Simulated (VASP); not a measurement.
# CsH (I4/mmm) in VASP: notebook

Runs on CsH. Level: r2SCAN. Tasks: single point.

Program: VASP 6.6.1. These are calculated values, not measurements. Logs are shortened: lines on timing, memory, paths and dates and some standing lists are left out, and cuts for length are marked.

### Step 1. The cell of the first run

It takes space group I4/mmm (No. 139, tetragonal). The conventional cell has a = 4.869 Å, b = 4.869 Å, c = 6.376 Å, α = 90.00°, β = 90.00°, γ = 90.00°. Within 4.2 Å of Cs (site symmetry 4/mmm) lie 6 H at 3.19 to 3.44 Å. H (site symmetry 4/mmm) has 6 Cs at 3.19 to 3.44 Å within 4.2 Å.

### Step 2. Single point, r2SCAN (strain +0.080 along x and y, +0.000 along z)

POSCAR

```
CsH
1.0
    0.0000000000      3.4430400000      3.1880000000
    3.4430400000      0.0000000000      3.1880000000
    3.4430400000      3.4430400000      0.0000000000
Cs H
1 1
Direct
    0.0000000000      0.0000000000      0.0000000000
    0.5000000000      0.5000000000      0.5000000000
```

INCAR.step1

```
PREC = Accurate
ENCUT = 520
ISMEAR = 0
SIGMA = 0.05
LREAL = False
LASPH = True
NELM = 60
NBANDS = 12
GGA = PE
ALGO = Normal
EDIFF = 1E-4
LWAVE = True
LCHARG = False
```

INCAR.step2

```
PREC = Accurate
ENCUT = 520
EDIFF = 1E-6
ISMEAR = 0
SIGMA = 0.05
LREAL = False
LASPH = True
NELM = 60
ALGO = Normal
ISIF = 2
LWAVE = False
LCHARG = False
METAGGA = R2SCAN
LMIXTAU = True
NBANDS = 12
ISTART = 1
```

KPOINTS

```
regular mesh
0
Gamma
  6 6 6
```

Potentials or basis: VASP PAW PBE potentials, release 64 (Cs_sv, H).

Command:

```
> cat potpaw_PBE.64/Cs_sv/POTCAR potpaw_PBE.64/H/POTCAR > POTCAR
> cp INCAR.step1 INCAR
> mpirun -np 1 vasp_std > vasp.out
> cp INCAR.step2 INCAR
> mpirun -np 1 vasp_std > vasp.out
```

OUTCAR:

```text
PREC = Accurate
   ENCUT = 520
   EDIFF = 1E-6
   ISMEAR = 0
   LREAL = False
   LASPH = True
   NELM = 60
   ISIF = 2
   METAGGA = R2SCAN
   ISTART = 1

 ion  position               nearest neighbor table
   1  0.000  0.000  0.000-
   2  0.500  0.500  0.500-

  LATTYP: Found a body centered tetragonal cell.
 ALAT       =     4.8691938638
 C/A-ratio  =     1.3094570022

  Lattice vectors:

 A1 = (   0.0000000000,  -3.4430400000,  -3.1880000000)
 A2 = (   0.0000000000,   3.4430400000,  -3.1880000000)
 A3 = (   3.4430400000,   0.0000000000,   3.1880000000)

Analysis of symmetry for initial positions (statically):
=====================================================================
 Subroutine PRICEL returns:
 Original cell was already a primitive cell.

 Routine SETGRP: Setting up the symmetry group for a
 body centered tetragonal supercell.

 Subroutine GETGRP returns: Found 16 space group operations
 (whereof 16 operations were pure point group operations)
 out of a pool of 16 trial point group operations.

The static configuration has the point symmetry D_4h.

Analysis of symmetry for dynamics (positions and initial velocities):
=====================================================================
 Subroutine PRICEL returns:
 Original cell was already a primitive cell.

 Routine SETGRP: Setting up the symmetry group for a
 body centered tetragonal supercell.

 Subroutine GETGRP returns: Found 16 space group operations
 (whereof 16 operations were pure point group operations)
 out of a pool of 16 trial point group operations.

The dynamic configuration has the point symmetry D_4h.

 Subroutine INISYM returns: Found 16 space group operations
 (whereof 16 operations are pure point group operations),
 and found     1 'primitive' translations

----------------------------------------------------------------------------------------

                                     Primitive cell

  volume of cell :      75.5844

  direct lattice vectors                    reciprocal lattice vectors
     0.000000000  3.443040000  3.188000000    -0.145220503  0.145220503  0.156838143
     3.443040000  0.000000000  3.188000000     0.145220503 -0.145220503  0.156838143
     3.443040000  3.443040000  0.000000000     0.145220503  0.145220503 -0.156838143

  length of vectors
     4.692320155  4.692320155  4.869193864     0.258410898  0.258410898  0.258410898

  position of ions in fractional coordinates (direct lattice)
     0.000000000  0.000000000  0.000000000
     0.500000000  0.500000000  0.500000000

  ion indices of the primitive-cell ions
   primitive index   ion index
                 1           1
                 2           2

----------------------------------------------------------------------------------------

 KPOINTS: regular mesh

Automatic generation of k-mesh.
 Grid dimensions read from file:
 generate k-points for:    6    6    6

 Generating k-lattice:

  Cartesian coordinates                     Fractional coordinates (reciprocal lattice)
    -0.024203417  0.024203417  0.026139691     0.166666667  0.000000000  0.000000000
     0.024203417 -0.024203417  0.026139691     0.000000000  0.166666667  0.000000000
     0.024203417  0.024203417 -0.026139691     0.000000000  0.000000000  0.166666667

  Length of vectors
     0.043068483  0.043068483  0.043068483

  Shift w.r.t. Gamma in fractional coordinates (k-lattice)
     0.000000000  0.000000000  0.000000000

 Subroutine IBZKPT returns following result:
 ===========================================

 Found     30 irreducible k-points:

 Following reciprocal coordinates:
            Coordinates               Weight
  0.000000  0.000000  0.000000      1.000000
  0.166667  0.000000  0.000000      8.000000
  0.333333  0.000000  0.000000      8.000000
  0.500000  0.000000  0.000000      4.000000
  0.166667  0.166667  0.000000      2.000000
  0.333333  0.166667  0.000000      8.000000
[... 16 lines left out ...]
  0.333333  0.000000  0.333333      4.000000
  0.500000  0.000000  0.333333     16.000000
 [... further k-points ...]
   k-points           NKPTS =     30   k-points in BZ     NKDIM =     30   number of bands    NBANDS=     12
   number of dos      NEDOS =    301   number of ions     NIONS =      2
   total plane-waves  NPLWV =  46656
   dimension x,y,z NGX =    36 NGY =   36 NGZ =   36
   dimension x,y,z NGXF=    72 NGYF=   72 NGZF=   72
   ions per type =               1   1
   NGX,Y,Z   is equivalent  to a cutoff of  12.75, 12.75, 12.29 a.u.
   NGXF,Y,Z  is equivalent  to a cutoff of  25.51, 25.51, 24.58 a.u.
 SYSTEM =  unknown system
   PREC   = accura    normal or accurate (medium, high low for compatibility)
   ISTART =      1    job   : 0-new  1-cont  2-samecut
   ICHARG =      0    charge: 1-file 2-atom 10-const
   ISPIN  =      1    spin polarized calculation?
   LNONCOLLINEAR =      F non collinear calculations
   LSORBIT =      F    spin-orbit coupling
   LASPH  =      T    aspherical Exc in radial PAW
   ENCUT  =  520.0 eV  38.22 Ry    6.18 a.u.   8.72  8.72  9.05*2*pi/ulx,y,z
   NELM   =     60;   NELMIN=  2; NELMDL=  0     # of ELM steps
   EDIFF  = 0.1E-05   stopping-criterion for ELM
   LREAL  =      F    real-space projection
   EDIFFG = 0.1E-04   stopping-criterion for IOM
   NSW    =      0    number of steps for IOM
   IBRION =     -1    ionic relax: 0-MD 1-quasi-New 2-CG
   NFREE  =      0    steps in history (QN), initial steepest desc. (CG)
   ISIF   =      2    stress and relaxation
   ISYM   =      2    0-nonsym 1-usesym 2-fastsym
   POTIM  = 0.5000    time-step for ionic-motion
   TEBEG  =    0.0;   TEEND  =   0.0 temperature during run
   PSTRESS=    0.0 pullay stress
   NELECT =      10.0000    total number of electrons
   NUPDOWN=      -1.0000    fix difference up-down
   EMIN   =  10.00;   EMAX   =-10.00  energy-range for DOS
   EFERMI =   0.00;   METHOD = LEGACY
   ISMEAR =     0;   SIGMA  =   0.05  broadening in eV -4-tet -1-fermi 0-gaus
   EFERMI_NEDOS =   21; number of points for ismear=-14 and -15
   IALGO  =     38    algorithm
   IMIX   =      4    mixing-type and parameters
     AMIX     =   0.40;   BMIX     =  1.00
     AMIX_MAG =   1.60;   BMIX_MAG =  1.00
  volume/ion in A,a.u.               =      37.79       255.03
  Fermi-wavevector in a.u.,A,eV,Ry     =   0.834188  1.576387  9.467884  0.695870
  Thomas-Fermi vector in A             =   1.947538
   LORBIT       =      0    0 simple, 1 ext, 2 COOP (PROOUT), +10 PAW based schemes
   METAGGA = R2SCAN    functional components
   LHFCALC =     F    Hartree Fock is set to
   AEXX    =    0.0000 exact exchange contribution
   IVDW    =     0    specifies the selected vdW correction
   LEPSILON=     F    determine dielectric tensor
   LRPA    =     F    only Hartree local field effects (RPA)
 non-spin polarized calculation
 Gauss-broadening in eV      SIGMA  =   0.05
  energy-cutoff  :      520.00
  volume of cell :       75.58
 maximum number of plane-waves:      2052
   NGX = 17   NGY = 17   NGZ = 19

 number of electron       9.9999999 magnetization

 Free energy of the ion-electron system (eV)
  ---------------------------------------------------
  ext. energy  EPLUGINS =         0.00000000
  ---------------------------------------------------
  free energy    TOTEN  =       -28.93879450 eV

  energy without entropy =      -28.93879450  energy(sigma->0) =      -28.93879450

 E-fermi :  -0.4904     XC(G=0):  -6.9595

 val. band max:       -0.7372854427   @ k =   0.5000   0.0000   0.0000
 cond. band min:       2.0381036390   @ k =   0.5000   0.0000   0.0000
 fundamental gap:      2.7753890817
 Fermi energy:        -0.4904152909

 k-point     1 :       0.0000    0.0000    0.0000
  band No.  band energies     occupation
      1     -22.8310      2.00000
      2      -9.0675      2.00000
      3      -9.0675      2.00000
      4      -8.9921      2.00000
      5      -2.1128      2.00000
      6       4.8101      0.00000
      7       4.8264      0.00000
      8       4.8264      0.00000
      9       5.1286      0.00000
     10       6.1750      0.00000
     11       7.1967      0.00000
     12       8.2550      0.00000

 k-point     2 :       0.1667    0.0000    0.0000
  band No.  band energies     occupation
      1     -22.8204      2.00000
      2      -9.1890      2.00000
      3      -9.0891      2.00000
      4      -9.0233      2.00000
      5      -1.8000      2.00000
      6       3.9309      0.00000
      7       4.8885      0.00000
      8       4.9400      0.00000
      9       5.2347      0.00000
     10       5.9690      0.00000
     11       6.5742      0.00000
     12       9.2034      0.00000

 k-point     3 :       0.3333    0.0000    0.0000
  band No.  band energies     occupation
      1     -22.7991      2.00000
      2      -9.4482      2.00000
      3      -9.1314      2.00000
      4      -9.0464      2.00000
      5      -1.1308      2.00000
      6       2.6310      0.00000
      7       4.4999      0.00000
      8       5.0208      0.00000
      9       5.6175      0.00000
     10       6.7786      0.00000
     11       6.8105      0.00000
     12      10.2591      0.00000
[... 286 lines left out ...]
 k-point    23 :       0.3333    0.0000    0.3333
  band No.  band energies     occupation
      1     -22.7918      2.00000
      2      -9.4241      2.00000
      3      -9.1582      2.00000
      4      -9.1321      2.00000
      5      -1.4913      2.00000
      6       3.3771      0.00000
      7       3.8305      0.00000
      8       6.1318      0.00000
      9       6.3956      0.00000
     10       6.5089      0.00000
     11       7.8555      0.00000
     12       9.3872      0.00000

 k-point    24 :       0.5000    0.0000    0.3333
  band No.  band energies     occupation
      1     -22.7811      2.00000
      2      -9.4738      2.00000
      3      -9.2368      2.00000
      4      -9.1558      2.00000
      5      -1.3576      2.00000
      6       3.2267      0.00000
      7       4.0188      0.00000
      8       5.9859      0.00000
      9       6.5702      0.00000
     10       7.6009      0.00000
     11       7.9734      0.00000
     12       8.5229      0.00000

 [... further k-points ...]

------------------------ aborting loop because EDIFF is reached ----------------------------------------

  FORCE on cell =-STRESS in cart. coord.  units (eV):
  Direction    XX          YY          ZZ          XY          YZ          ZX
  --------------------------------------------------------------------------------------
  -------------------------------------------------------------------------------------
  Total       -0.6247581     -0.6247581     -0.1564454      0.0000000     -0.0000000      0.0000000
  in kB      -13.2431124    -13.2431124     -3.3162012      0.0000000     -0.0000000      0.0000000
  external PRESSURE =      -9.9341420 kB  Pullay stress =       0.0000000 kB

 VOLUME and BASIS-vectors are now :
 -----------------------------------------------------------------------------
  energy-cutoff  :      520.00
  volume of cell :       75.58
      direct lattice vectors                 reciprocal lattice vectors
     0.000000000  3.443040000  3.188000000    -0.145220503  0.145220503  0.156838143
     3.443040000  0.000000000  3.188000000     0.145220503 -0.145220503  0.156838143
     3.443040000  3.443040000  0.000000000     0.145220503  0.145220503 -0.156838143

 POSITION                                       TOTAL-FORCE (eV/Angst)
 -----------------------------------------------------------------------------------
      0.00000      0.00000      0.00000         0.000000     -0.000000     -0.000000
      3.44304      3.44304      3.18800        -0.000000      0.000000      0.000000
 -----------------------------------------------------------------------------------
    total drift:                               -0.000000      0.000000      0.000000

  FREE ENERGIE OF THE ION-ELECTRON SYSTEM (eV)
  ---------------------------------------------------
  free  energy   TOTEN  =       -28.9387944987 eV

  energy  without entropy=      -28.9387944987  energy(sigma->0) =      -28.93879450
```

Run time: 78 s. Hardware: 1 thread of Intel Xeon 8481C, shared host; peak memory 0.22 GiB.

Results:

```
Free energy            : -28.9388 eV
Pressure               : -1.0 GPa
Band gap on the k mesh : 2.78 eV
```

Caveat: the cell differs from its parent crystal (strain +0.080 along x and y, +0.000 along z); the PAW data sets were made with another functional, which shifts forces and pressure a little; spin-orbit coupling is left out, which moves the levels of the heavy elements.

(Continued in part 2 of 2.)
